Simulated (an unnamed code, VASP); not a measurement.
Two plane-wave programs on Al2Cu

```
CELL_PARAMETERS angstrom
-2.93540 2.93540 2.40499
2.93540 -2.93540 2.40499
2.93540 2.93540 -2.40499
ATOMIC_POSITIONS crystal
Al 0.15872 0.65872 0.81744
Al 0.65872 0.84128 0.50000
Al 0.84128 0.34128 0.18256
Al 0.34128 0.15872 0.50000
Cu 0.75000 0.75000 0.00000
Cu 0.25000 0.25000 0.00000
```

Change from the starting cell: strain -0.030 along x and y, -0.015 along z, atoms carried along.

Alike in both runs: task single point; functional PBE; k mesh 12 × 12 × 12; occupations gaussian, width 0.15 eV; no spin polarisation.

|  | VASP | unnamed code |
| --- | --- | --- |
| version | VASP 6.6.1 | unnamed code |
| potentials or method | VASP PAW PBE potentials, release 64 (Al, Cu) | scalar-relativistic, plane waves, PAW |
| plane-wave cutoff (eV) | 520 | 420 |
| valence electrons in the cell | 34 | 50 |

|  | VASP | unnamed code | unnamed code less VASP |
| --- | --- | --- | --- |
| gap on the k mesh at the Fermi level (eV) | none | none | - |
| pressure (GPa) | 9.4 | 9.2 | -0.22 |
| traceless stress, the component that is largest in VASP (GPa) | -1.80 | -1.82 | -0.021 |
| rms of the force components (eV/Å) | 0.008 | 0.006 | -0.0014 |

Atom by atom the forces differ by 0.001 eV/Å (rms over components). A gap of «none» marks a metal or a gap that the smearing closes. VASP's potentials hold 34 valence electrons a cell and the unnamed code's 50, so a difference there can come from the potentials and not from the codes.

Time and hardware:

|  | VASP | unnamed code |
| --- | --- | --- |
| wall time | not given | 9.8 s |
| run on | 1 core | 2 threads |
| processor | Intel Xeon 8259CL | Arm Neoverse V2 |
| launch command | `mpirun -np 1 vasp_std > vasp.out` | `dft run input.yaml --threads 2 --pin off --max-ram 5120MiB --backend cpu --events-out ev --progress --plain --runs-dir out` |

Each time is that of a single run on a host shared with other jobs, which can slow it. A run may also have computed things that aren't shown. The unnamed code was a development build. These times show the scale of the cost.
